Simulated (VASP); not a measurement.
PrScO:

```xyz
3
Lattice="3.4605 0.0000 0.0000 0.0000 3.4605 0.0000 0.0000 0.0000 5.8629" Properties=species:S:1:pos:R:3 pbc="T T T"
Pr    1.7302    1.7302    0.0000
Sc    1.7302    1.7302    2.9314
O     0.0000    0.0000    2.9314
```

The cell was generated, and may not be a known phase.

* Program: VASP 6.6.1
* Task: relaxation of cell and atoms
* Functional: PBE
* Potentials or basis: VASP PAW PBE potentials, release 64 (Pr_3, Sc_sv, O), 4f in core
* Cutoff: 600 eV
* k mesh: 6 × 6 × 4
* Occupations: gaussian, width 0.2 eV
* Spin: no spin polarisation

At the start: pressure -7.4 GPa; volume 23.40 Å³/atom.

Question: Where does the relaxation end?

Answer: Over 8 steps the energy falls by 571.9 meV/atom and the volume is 22.96 Å³/atom (-1.9 %); space group P4/mmm (No. 123, to 0.1 Å) before and after.

The path:
| step | energy change (eV) | largest force (eV/Å) | pressure (GPa) | volume (Å³) |
| --- | --- | --- | --- | --- |
| 1 | 0.0000 | 0.0000 | -7.37 | 70.21 |
| 2 | -1.4270 | 0.0000 | 5.07 | 58.89 |
| 3 | -1.4270 | 0.0000 | 5.99 | 58.46 |
| 4 | -1.6375 | 0.0000 | 2.18 | 63.58 |
| 5 | -1.7072 | 0.0000 | -0.69 | 68.56 |
| 6 | -1.7084 | 0.0000 | -1.07 | 69.36 |
| 7 | -1.7121 | 0.0000 | 0.82 | 68.54 |
| 8 | -1.7158 | 0.0000 | 0.00 | 68.88 |

Final structure:
```cif
data_structure
_symmetry_space_group_name_H-M 'P 1'
_symmetry_Int_Tables_number 1
_cell_length_a 3.0402
_cell_length_b 3.0402
_cell_length_c 7.4526
_cell_angle_alpha 90.000
_cell_angle_beta 90.000
_cell_angle_gamma 90.000
_cell_volume 68.88
loop_
_atom_site_label
_atom_site_type_symbol
_atom_site_fract_x
_atom_site_fract_y
_atom_site_fract_z
_atom_site_occupancy
Pr1 Pr 0.50000 0.50000 0.00000 1
Sc1 Sc 0.50000 0.50000 0.50000 1
O1 O 0.00000 0.00000 0.50000 1
```

Caveat: a cell axis changed by over 15 % at a fixed basis, so the end point is rough; the run has no spin polarisation.

The PBE cell relaxation behind this (3 atoms in its input) took 3.9 min of wall time on one MPI rank of AMD EPYC 7R13 (Zen 3). Command: `mpirun -np 1 vasp_std > vasp.out`. The host was shared, so the time is rough.
